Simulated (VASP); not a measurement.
The system is Hf4Si.

```
Hf Si
1.0
     4.74475    0.00000    0.00000
     0.00000    4.74475    0.00000
     0.00000    0.00000    4.74475
Hf Si
4 1
Direct
  0.50000 0.00000 0.00000
  0.00000 0.50000 0.00000
  0.00000 0.00000 0.50000
  0.50000 0.50000 0.50000
  0.00000 0.00000 0.00000
```

The cell was generated, and may not be a known phase.

```yaml
Program: VASP 6.6.1
Task: relaxation of cell and atoms
Functional: PBE
Potentials_or_basis: VASP PAW PBE potentials, release 64 (Hf_pv, Si)
Cutoff: 500 eV
k_mesh: 4 × 4 × 4
Occupations: gaussian, width 0.2 eV
Spin: no spin polarisation
```

At the start: pressure 13.4 GPa; volume 21.36 Å³/atom.

Task: Where does the relaxation end?

Result: Over 3 steps the energy falls by 89.1 meV/atom and the volume is 23.77 Å³/atom (+11.2 %); space group Pm-3m (No. 221, to 0.1 Å) before and after.

Step by step:
```
step  energy change (eV)  largest force (eV/Å)  pressure (GPa)  volume (Å³)
   1              0.0000                0.0000           13.36       106.82
   2              0.3018                0.0000          -11.58       136.79
   3             -0.4455                0.0000           -0.36       118.83
```

Final structure:
```
Hf Si
1.0
     4.91638    0.00000    0.00000
     0.00000    4.91638    0.00000
     0.00000    0.00000    4.91638
Hf Si
4 1
Cartesian
  2.4582 0.0000 0.0000
  0.0000 2.4582 0.0000
  0.0000 0.0000 2.4582
  2.4582 2.4582 2.4582
  0.0000 0.0000 0.0000
```

Time and hardware: the PBE cell relaxation behind this (5 atoms in its input) took 92 s of wall time on one MPI rank of Intel Xeon 8481C. Launch command: `mpirun -np 1 vasp_std > vasp.out`. The host was shared with other jobs.
